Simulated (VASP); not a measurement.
A run of VASP 6.6.1:

The input INCAR:

```
SYSTEM = Ge
PREC = Accurate ; ENCUT = 500
EDIFF = 1E-7 ; ISMEAR = -1
SIGMA = 0.08 ; LREAL = .False.
LASPH = .True. ; NELM = 120
ALGO = Normal ; ISIF = 3
LWAVE = .False. ; LCHARG = .False.
GGA = PS ; IBRION = 2
NSW = 60 ; EDIFFG = -0.005
GGA_COMPAT = .False. ; NELMIN = 4
```

KPOINTS

```
Automatic mesh
0
Gamma
  19 19 19
  0 0 0
```

Contents of POSCAR:

```
Ge
1.0
   -1.6809877034      1.6809877034      1.6809877034
    1.6809877034     -1.6809877034      1.6809877034
    1.6809877034      1.6809877034     -1.6809877034
Ge
1
Direct
    0.0000000000      0.0000000000      0.0000000000
```

Potentials or basis: VASP PAW PBE potentials, release 64 (Ge_d).

Launch:

```bash
$ cat potpaw_PBE.64/Ge_d/POTCAR > POTCAR
$ mpirun -np 1 vasp_std > vasp.out
```

Hardware: 1 thread of AMD EPYC (Zen 3), with other jobs on the host.

**Question.** How long does it take, and how much memory?

**Answer.** Wall time 100 s on 1 thread of AMD EPYC (Zen 3) (shared host), peak memory 0.15 GiB. Counts: scf iterations 30, k points 220, ion steps 4.
